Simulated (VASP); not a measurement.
Runs of VASP 6.6.1 on LiNbO3. The structure is that of space group R-3 (No. 148), or close to it. The cells are those of the table. 

```csv
cell,gap on the mesh (eV),largest force (eV/Å)
"a = 5.368 Å, angles 52.3°, 10 atoms",4.47,4.23
"a = 5.118 Å, angles 57.7°, 10 atoms",(a),3.76
"a = 5.053 Å, angles 55.9°, 10 atoms",(b),6.57
"a = 5.210 Å, angles 54.0°, 10 atoms",4.67,5.35
"a = 5.528 Å, angles 50.7°, 10 atoms",4.25,3.21
```

Alike in all rows: task single point; level LDA; potentials or basis VASP PAW LDA potentials, release 64 (Li_sv, Nb_sv, O); no spin polarisation; k mesh 6 × 6 × 6; cutoff (eV) 520; smearing gaussian 0.05 eV.

Question: Fill in the values left out.

Answer: (a) 4.51; (b) 4.85.

Caveats: forces of over 1 eV/Å act on the atoms, so gaps and moduli don't describe the material at rest.

A k mesh can miss the band edges, and the runs leave out spin-orbit coupling on Nb.

Timing: 5 timed runs behind this (LDA single point; inputs of 10 atoms) took 4.5 to 5.5 min of wall time each (median 4.6 min), on one MPI rank of Intel Xeon 8481C. Launch command: `mpirun -np 1 vasp_std > vasp.out`. The hosts were shared, so the times are rough.
